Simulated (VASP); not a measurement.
CdSe, 2 atoms in the cell. It takes space group F-43m (No. 216, cubic). Conventional cell: a = 6.141 Å, b = 6.141 Å, c = 6.141 Å, α = 90.00°, β = 90.00°, γ = 90.00°. Cd (site symmetry -43m) has 4 Se at 2.66 Å within 3.5 Å. Se (site symmetry -43m) has 4 Cd at 2.66 Å within 3.5 Å. 

| Quantity | Value |
| --- | --- |
| Program | VASP 6.6.1 |
| Task | single point |
| Functional | PBE |
| Potentials or basis | VASP PAW PBE potentials, release 64 (Cd, Se) |
| Cutoff | 500 eV |
| k mesh | 6 × 6 × 6 |
| Occupations | gaussian, width 0.1 eV |
| Spin | no spin polarisation |
| Dipole correction | no |
| Further INCAR settings | ALGO = Normal; EDIFF = 1e-06; NBANDS = 16 |

Potentials or basis: VASP PAW PBE potentials, release 64 (Cd, Se).

Run with:

```bash
$ cat potpaw_PBE.64/Cd/POTCAR potpaw_PBE.64/Se/POTCAR > POTCAR
$ mpirun -np 1 vasp_std > vasp.out
```

Hardware: 1 thread of Intel Xeon 8481C (shared host).

Task: Estimate the wall time of this run.

Result: It took 12 s on 1 thread of Intel Xeon 8481C (shared host), peak memory 0.18 GiB. Counts: scf iterations 12, k points 16.
